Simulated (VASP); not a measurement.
# CoSn2 (I4/mcm) in VASP: single point with PBEsol

Aim: the single point of CoSn2 with PBEsol.

All numbers are computed with VASP 6.6.1; they aren't measurements. Logs are shortened: lines on timing, memory, paths and dates and some standing lists are left out, and cuts for length are marked.

## Step 1: The cell of the first run

Symmetry: I4/mcm, No. 140, tetragonal system. The conventional cell has a = 6.280 Å, b = 6.280 Å, c = 5.398 Å, α = 90.00°, β = 90.00°, γ = 90.00°. Co (site symmetry 422) has 2 Co at 2.70 Å and 8 Sn at 2.70 Å within 3.6 Å. Within 3.6 Å of Sn (site symmetry m2m) lie 4 Co at 2.70 Å and 11 Sn at 2.95 to 3.41 Å.

## Step 2: Single point, PBEsol

Input file POSCAR:

```
CoSn2
1.0
   -3.1397850723      3.1397850723      2.6987583004
    3.1397850723     -3.1397850723      2.6987583004
    3.1397850723      3.1397850723     -2.6987583004
Co Sn
2 4
Direct
    0.2500000000      0.2500000000      0.0000000000
    0.7500000000      0.7500000000      0.0000000000
    0.6663276326      0.1663276326      0.8326552652
    0.1663276326      0.3336723674      0.5000000000
    0.3336723674      0.8336723674      0.1673447348
    0.8336723674      0.6663276326      0.5000000000
```

Input file INCAR.step1:

```
SYSTEM = CoSn2
PREC = Accurate ; ENCUT = 520
EDIFF = 1E-6 ; ISMEAR = 0
SIGMA = 0.1 ; LREAL = .FALSE.
LASPH = .TRUE. ; NELM = 80
ALGO = Fast ; ISIF = 2
LWAVE = .FALSE. ; LCHARG = .TRUE.
LMAXMIX = 4 ; GGA = PS
NBANDS = 46
```

Input file KPOINTS.step1:

```
regular mesh
0
G
  8 8 8
  0 0 0
```

Input file INCAR.step2:

```
SYSTEM = CoSn2
PREC = Accurate ; ENCUT = 520
EDIFF = 1E-6 ; ISMEAR = -5
SIGMA = 0.1 ; LREAL = .FALSE.
LASPH = .TRUE. ; NELM = 80
ALGO = Fast ; ISIF = 2
LWAVE = .FALSE. ; LCHARG = .FALSE.
LMAXMIX = 4 ; GGA = PS
LORBIT = 11 ; NEDOS = 1001
ICHARG = 11
```

Input file KPOINTS.step2:

```
regular mesh
0
G
  12 12 12
  0 0 0
```

Potentials or basis: VASP PAW PBE potentials, release 64 (Co, Sn_d).

Launch:

```console
$ cat potpaw_PBE.64/Co/POTCAR potpaw_PBE.64/Sn_d/POTCAR > POTCAR
$ cp INCAR.step1 INCAR
$ cp KPOINTS.step1 KPOINTS
$ mpirun -np 1 vasp_std > vasp.out
$ cp INCAR.step2 INCAR
$ cp KPOINTS.step2 KPOINTS
$ mpirun -np 1 vasp_std > vasp.out
```

OUTCAR:

```text
SYSTEM = CoSn2
   PREC = Accurate
   ENCUT = 520
   EDIFF = 1E-6
   ISMEAR = -5
   LREAL = .FALSE.
   LASPH = .TRUE.
   NELM = 80
   ISIF = 2
   GGA = PS
   LORBIT = 11
   ICHARG = 11

 ion  position               nearest neighbor table
   1  0.250  0.250  0.000-   2 2.70   2 2.70   6 2.70   3 2.70   4 2.70   5 2.70   4 2.70   6 2.70
                             3 2.70   5 2.70
   2  0.750  0.750  0.000-   1 2.70   1 2.70   5 2.70   3 2.70   5 2.70   6 2.70   6 2.70   3 2.70
                             4 2.70   4 2.70
   3  0.666  0.166  0.833-   1 2.70   2 2.70   1 2.70   2 2.70   5 2.95   5 3.08   5 3.08   4 3.31
                             6 3.31   6 3.31   4 3.31   6 3.41   4 3.41   4 3.41   6 3.41
   4  0.166  0.334  0.500-   2 2.70   1 2.70   1 2.70   2 2.70   6 2.95   6 3.08   6 3.08   5 3.31
                             3 3.31   5 3.31   3 3.31   3 3.41   5 3.41   3 3.41   5 3.41
   5  0.334  0.834  0.167-   1 2.70   2 2.70   1 2.70   2 2.70   3 2.95   3 3.08   3 3.08   6 3.31
                             4 3.31   6 3.31   4 3.31   4 3.41   6 3.41   6 3.41   4 3.41
   6  0.834  0.666  0.500-   1 2.70   2 2.70   2 2.70   1 2.70   4 2.95   4 3.08   4 3.08   5 3.31
                             3 3.31   5 3.31   3 3.31   5 3.41   3 3.41   3 3.41   5 3.41

  LATTYP: Found a body centered tetragonal cell.
 ALAT       =     6.2795701446
 C/A-ratio  =     0.8595359995

  Lattice vectors:

 A1 = (  -3.1397850723,   3.1397850723,   2.6987583004)
 A2 = (   3.1397850723,  -3.1397850723,   2.6987583004)
 A3 = (   3.1397850723,   3.1397850723,  -2.6987583004)

Analysis of symmetry for initial positions (statically):
=====================================================================
 Subroutine PRICEL returns:
 Original cell was already a primitive cell.

 Routine SETGRP: Setting up the symmetry group for a
 body centered tetragonal supercell.

 Subroutine GETGRP returns: Found 16 space group operations
 (whereof  8 operations were pure point group operations)
 out of a pool of 16 trial point group operations.

The static configuration has the point symmetry C_4h.
 The point group associated with its full space group is D_4h.

Analysis of symmetry for dynamics (positions and initial velocities):
=====================================================================
 Subroutine PRICEL returns:
 Original cell was already a primitive cell.

 Routine SETGRP: Setting up the symmetry group for a
 body centered tetragonal supercell.

 Subroutine GETGRP returns: Found 16 space group operations
 (whereof  8 operations were pure point group operations)
 out of a pool of 16 trial point group operations.

The dynamic configuration has the point symmetry C_4h.
 The point group associated with its full space group is D_4h.

 Subroutine INISYM returns: Found 16 space group operations
 (whereof  8 operations are pure point group operations),
 and found     1 'primitive' translations

----------------------------------------------------------------------------------------

                                     Primitive cell

  volume of cell :     106.4201

  direct lattice vectors                    reciprocal lattice vectors
    -3.139785072  3.139785072  2.698758300     0.000000000  0.159246569  0.185270389
     3.139785072 -3.139785072  2.698758300     0.159246569  0.000000000  0.185270389
     3.139785072  3.139785072 -2.698758300     0.159246569  0.159246569  0.000000000

  length of vectors
     5.196132886  5.196132886  5.196132886     0.244304291  0.244304291  0.225208658

  position of ions in fractional coordinates (direct lattice)
     0.250000000  0.250000000  0.000000000
     0.750000000  0.750000000  0.000000000
     0.666327633  0.166327633  0.832655265
     0.166327633  0.333672367  0.500000000
     0.333672367  0.833672367  0.167344735
     0.833672367  0.666327633  0.500000000

  ion indices of the primitive-cell ions
   primitive index   ion index
                 1           1
                 2           2
                 3           3
                 4           4
                 5           5
                 6           6

----------------------------------------------------------------------------------------

 KPOINTS: regular mesh

Automatic generation of k-mesh.
 Grid dimensions read from file:
 generate k-points for:   12   12   12

 Generating k-lattice:

  Cartesian coordinates                     Fractional coordinates (reciprocal lattice)
     0.000000000  0.013270547  0.015439199     0.083333333  0.000000000 -0.000000000
     0.013270547  0.000000000  0.015439199     0.000000000  0.083333333 -0.000000000
     0.013270547  0.013270547  0.000000000     0.000000000  0.000000000  0.083333333

  Length of vectors
     0.020358691  0.020358691  0.018767388

  Shift w.r.t. Gamma in fractional coordinates (k-lattice)
     0.000000000  0.000000000  0.000000000

 TETIRR: Found   4117 inequivalent tetrahedra from    10368

 Subroutine IBZKPT returns following result:
 ===========================================

 Found    163 irreducible k-points:

 Following reciprocal coordinates:
            Coordinates               Weight
  0.000000  0.000000  0.000000      1.000000
  0.083333  0.000000 -0.000000      8.000000
  0.166667  0.000000 -0.000000      8.000000
  0.250000  0.000000 -0.000000      8.000000
  0.333333  0.000000 -0.000000      8.000000
  0.416667  0.000000 -0.000000      8.000000
[... 16 lines left out ...]
  0.500000  0.166667 -0.000000     16.000000
 -0.416667  0.166667  0.000000     16.000000
 [... further k-points ...]
   k-points           NKPTS =    163   k-points in BZ     NKDIM =    163   number of bands    NBANDS=     44
   number of dos      NEDOS =   1001   number of ions     NIONS =      6
   total plane-waves  NPLWV =  64000
   dimension x,y,z NGX =    40 NGY =   40 NGZ =   40
   dimension x,y,z NGXF=    80 NGYF=   80 NGZF=   80
   ions per type =               2   4
   NGX,Y,Z   is equivalent  to a cutoff of  12.80, 12.80, 12.80 a.u.
   NGXF,Y,Z  is equivalent  to a cutoff of  25.60, 25.60, 25.60 a.u.
 SYSTEM =  CoSn2
   PREC   = accura    normal or accurate (medium, high low for compatibility)
   ISTART =      0    job   : 0-new  1-cont  2-samecut
   ICHARG =     11    charge: 1-file 2-atom 10-const
   ISPIN  =      1    spin polarized calculation?
   LNONCOLLINEAR =      F non collinear calculations
   LSORBIT =      F    spin-orbit coupling
   LASPH  =      T    aspherical Exc in radial PAW
   ENCUT  =  520.0 eV  38.22 Ry    6.18 a.u.   9.66  9.66  9.66*2*pi/ulx,y,z
   NELM   =     80;   NELMIN=  2; NELMDL=  0     # of ELM steps
   EDIFF  = 0.1E-05   stopping-criterion for ELM
   LREAL  =      F    real-space projection
[... 7 lines left out ...]
   TEBEG  =    0.0;   TEEND  =   0.0 temperature during run
   PSTRESS=    0.0 pullay stress
   NELECT =      74.0000    total number of electrons
   NUPDOWN=      -1.0000    fix difference up-down
   EMIN   =  10.00;   EMAX   =-10.00  energy-range for DOS
   EFERMI =   0.00;   METHOD = LEGACY
   ISMEAR =    -5;   SIGMA  =   0.10  broadening in eV -4-tet -1-fermi 0-gaus
   EFERMI_NEDOS =   21; number of points for ismear=-14 and -15
   IALGO  =     68    algorithm
   IMIX   =      4    mixing-type and parameters
     AMIX     =   0.40;   BMIX     =  1.00
     AMIX_MAG =   1.60;   BMIX_MAG =  1.00
  volume/ion in A,a.u.               =      17.74       119.69
  Fermi-wavevector in a.u.,A,eV,Ry     =   1.450366  2.740793 28.620673  2.103560
  Thomas-Fermi vector in A             =   2.567986
   LORBIT       =     11    0 simple, 1 ext, 2 COOP (PROOUT), +10 PAW based schemes
   GGA     = PS    functional components
   LHFCALC =     F    Hartree Fock is set to
   AEXX    =    0.0000 exact exchange contribution
   IVDW    =     0    specifies the selected vdW correction
   LEPSILON=     F    determine dielectric tensor
   LRPA    =     F    only Hartree local field effects (RPA)
 non-spin polarized calculation
 RMM-DIIS sequential band-by-band and
 Fermi weights with tetrahedron method with Bloechl corrections
  energy-cutoff  :      520.00
  volume of cell :      106.42
 maximum number of plane-waves:      2894

 number of electron      73.9999994 magnetization

 Free energy of the ion-electron system (eV)
  ---------------------------------------------------
  ext. energy  EPLUGINS =         0.00000000
  ---------------------------------------------------
  free energy    TOTEN  =       -33.28987831 eV

  energy without entropy =      -33.28987831  energy(sigma->0) =      -33.28987831

 E-fermi :  10.8609     XC(G=0): -12.1040

 val. band max:       10.9210548945   @ k =   0.3333   0.0833   0.0833
 cond. band min:      10.8155790164   @ k =  -0.2500  -0.2500   0.1667
 fundamental gap:     -0.1054758782
 Fermi energy:        10.8608979848

 k-point     1 :       0.0000    0.0000    0.0000
  band No.  band energies     occupation
      1     -10.6310      2.00000
      2     -10.6006      2.00000
      3     -10.5775      2.00000
      4     -10.5746      2.00000
      5     -10.5742      2.00000
      6     -10.5742      2.00000
[... 36 lines left out ...]
     43      13.6073      0.00000
     44      15.8641      0.00000

 k-point     2 :       0.0833    0.0000   -0.0000
  band No.  band energies     occupation
      1     -10.6340      2.00000
      2     -10.6017      2.00000
      3     -10.5958      2.00000
      4     -10.5906      2.00000
      5     -10.5835      2.00000
      6     -10.5570      2.00000
[... 36 lines left out ...]
     43      13.8348      0.00000
     44      15.1147      0.00000

 k-point     3 :       0.1667    0.0000   -0.0000
  band No.  band energies     occupation
      1     -10.6435      2.00000
      2     -10.6307      2.00000
      3     -10.6123      2.00000
      4     -10.5893      2.00000
      5     -10.5799      2.00000
      6     -10.5452      2.00000
[... 36 lines left out ...]
     43      14.3124      0.00000
     44      14.5600      0.00000

 k-point     4 :       0.2500    0.0000   -0.0000
  band No.  band energies     occupation
      1     -10.6558      2.00000
      2     -10.6534      2.00000
      3     -10.6297      2.00000
      4     -10.5901      2.00000
      5     -10.5573      2.00000
      6     -10.5484      2.00000
[... 882 lines left out ...]
     43      14.6492      0.00000
     44      15.4150      0.00000

 k-point    23 :       0.5000    0.1667   -0.0000
  band No.  band energies     occupation
      1     -10.6770      2.00000
      2     -10.6629      2.00000
      3     -10.6399      2.00000
      4     -10.5985      2.00000
      5     -10.5641      2.00000
      6     -10.5379      2.00000
[... 36 lines left out ...]
     43      14.8789      0.00000
     44      15.4799      0.00000

 k-point    24 :      -0.4167    0.1667    0.0000
  band No.  band energies     occupation
      1     -10.6733      2.00000
      2     -10.6535      2.00000
      3     -10.6348      2.00000
      4     -10.5825      2.00000
      5     -10.5661      2.00000
      6     -10.5424      2.00000
[... 36 lines left out ...]
     43      14.5729      0.00000
     44      14.7540      0.00000

 [... further k-points ...]
[... 5 lines left out ...]
  --------------------------------------------------------------------------------------
  -------------------------------------------------------------------------------------
  Total        0.2840578      0.2840578      0.4793527      0.0000000      0.0000000      0.0000000
  in kB        4.2765499      4.2765499      7.2167540      0.0000000      0.0000000      0.0000000
  external PRESSURE =       5.2566180 kB  Pullay stress =       0.0000000 kB

 VOLUME and BASIS-vectors are now :
 -----------------------------------------------------------------------------
  energy-cutoff  :      520.00
  volume of cell :      106.42
      direct lattice vectors                 reciprocal lattice vectors
    -3.139785072  3.139785072  2.698758300     0.000000000  0.159246569  0.185270389
     3.139785072 -3.139785072  2.698758300     0.159246569  0.000000000  0.185270389
     3.139785072  3.139785072 -2.698758300     0.159246569  0.159246569  0.000000000

 POSITION                                       TOTAL-FORCE (eV/Angst)
 -----------------------------------------------------------------------------------
      0.00000      0.00000      1.34938         0.000000      0.000000      0.000000
      0.00000      0.00000      4.04814         0.000000      0.000000      0.000000
      1.04447      4.18425      0.00000         0.005271      0.005271      0.000000
      2.09532      1.04447      0.00000        -0.005271      0.005271      0.000000
      2.09532     -1.04447      2.69876        -0.005271     -0.005271     -0.000000
      1.04447      2.09532      2.69876         0.005271     -0.005271     -0.000000
 -----------------------------------------------------------------------------------
    total drift:                               -0.000000     -0.000000      0.000000

  FREE ENERGIE OF THE ION-ELECTRON SYSTEM (eV)
  ---------------------------------------------------
  free  energy   TOTEN  =       -33.2898783139 eV

  energy  without entropy=      -33.2898783139  energy(sigma->0) =      -33.28987831

 total charge

# of ion       s       p       d       tot
------------------------------------------
    1        0.379   0.414   7.490   8.283
    2        0.379   0.414   7.490   8.283
    3        1.164   1.144  10.046  12.355
    4        1.164   1.144  10.046  12.355
    5        1.164   1.144  10.046  12.355
    6        1.164   1.144  10.046  12.355
--------------------------------------------------
tot          5.415   5.405  55.164  65.985
```

Wall time 19 min (1 thread of Intel Xeon Platinum 8259CL at 2.50GHz (Skylake/Cascade Lake), shared host); peak memory 0.67 GiB.

Results:

```yaml
Valence_electrons_inside_the_program's_atomic_spheres: Co 8.28; Sn 12.36
```

Levels at points of the mesh, in eV from the Fermi level:
| k point | band 34 | band 35 | band 36 | band 37 | band 38 | band 39 | band 40 | band 41 |
| --- | --- | --- | --- | --- | --- | --- | --- | --- |
| (0.00, 0.00, 0.00) | -1.32 | -1.13 | -1.06 | -0.58 | -0.58 | 0.43 | 0.51 | 0.52 |
| (0.50, 0.00, 0.00) | -1.02 | -0.71 | -0.71 | 0.23 | 0.23 | 1.99 | 1.99 | 3.32 |
| (0.50, 0.50, 0.00) | -1.12 | -1.07 | -0.70 | -0.58 | 0.75 | 0.86 | 1.44 | 2.97 |
| (0.50, 0.50, 0.50) | -0.68 | -0.68 | 0.27 | 0.28 | 1.67 | 2.70 | 2.73 | 2.73 |

Caveat: the PAW data sets were made with another functional, which shifts forces and pressure a little; spin-orbit coupling is left out, which moves the levels of the heavy elements; the run has no spin polarisation. Spin polarisation is off, so any magnetic state and its effect on volume and gap are missing.
